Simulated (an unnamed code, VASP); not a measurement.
**One calculation of CaTa3, two programs**

INCAR

```
SYSTEM = CaTa3
  PREC = Accurate
  ENCUT = 600
  EDIFF = 1E-6
  ISMEAR = 0
  SIGMA = 0.1
  LREAL = .FALSE.
  LASPH = .TRUE.
  NELM = 100
  ALGO = Fast
  ISIF = 3
  LWAVE = .FALSE.
  LCHARG = .FALSE.
  GGA = PE
  IBRION = 2
  NSW = 100
  EDIFFG = -0.01
```

File KPOINTS:

```
regular mesh
0
G
  10 10 10
  0 0 0
```

File POSCAR:

```
CaTa3
1.0
    4.3476828065      0.0000000000      0.0000000000
    0.0000000000      4.3476828065      0.0000000000
    0.0000000000      0.0000000000      4.3476828065
Ca Ta
1 3
Direct
    0.0000000000      0.0000000000      0.0000000000
    0.0000000000      0.5000000000      0.5000000000
    0.5000000000      0.0000000000      0.5000000000
    0.5000000000      0.5000000000      0.0000000000
```

Input for the unnamed code:

```yaml
crystal:
  lattice:
    - [4.3476828065, 0.0, 0.0]
    - [0.0, 4.3476828065, 0.0]
    - [0.0, 0.0, 4.3476828065]
  atoms:
    - { symbol: Ca, position: [0.0, 0.0, 0.0] }
    - { symbol: Ta, position: [0.0, 0.5, 0.5] }
    - { symbol: Ta, position: [0.5, 0.0, 0.5] }
    - { symbol: Ta, position: [0.5, 0.5, 0.0] }
basis:
  ecutwfc: 420
kpoints:
  mp_grid: { grid: [10, 10, 10] }
hamiltonian:
  xc: pbe
scf:
  occupations: { method: gaussian, width: 0.1 }
output:
  forces: true
  stress: true
  eigenvalues: true
relax:
  adjacent_minimum: "off"
  f_tol: 0.01
  max_steps: 80
  cell: { stress_tol: 0.05 }
```

Alike in both runs: task relaxation of cell and atoms; functional PBE; k mesh 10 × 10 × 10; occupations gaussian, width 0.1 eV; no spin polarisation.

|  | VASP | unnamed code |
| --- | --- | --- |
| version | VASP 6.6.1 | unnamed code |
| potentials or method | VASP PAW PBE potentials, release 64 (Ca_sv, Ta_pv) | scalar-relativistic, plane waves, PAW |
| plane-wave cutoff (eV) | 600 | 420 |
| valence electrons in the cell | 43 | 49 |

The unnamed code gave:

```
gap on the k mesh at the Fermi level, each at its own relaxed structure (eV)  : none
relaxed volume (Å³/atom)                                                      : 20.56
relaxed length of the cell vector where the two differ most in proportion (Å) : 4.349
```

Question: Estimate VASP's values.

Answer: gap on the k mesh at the Fermi level, each at its own relaxed structure (eV): none; relaxed volume (Å³/atom): 20.58; relaxed length of the cell vector where the two differ most in proportion (Å): 4.350.

A gap of «none» marks a metal or a gap that the smearing closes. VASP's potentials hold 43 valence electrons a cell and the unnamed code's 49, so a difference there can come from the potentials and not from the codes.

Spin-orbit coupling is off throughout.

Run times:

- unnamed code: 34 s of wall time on 1 thread of an Arm Neoverse V1, started by `dft run input.yaml --threads 1 --pin off --max-ram 2560MiB --backend cpu --events-out ev --progress --plain --runs-dir out`.

Each time is that of a single run on a host shared with other jobs, which can slow it. The unnamed code's time covers its whole relaxation, of 4 steps. The unnamed code was a development build. These times show the scale of the cost.
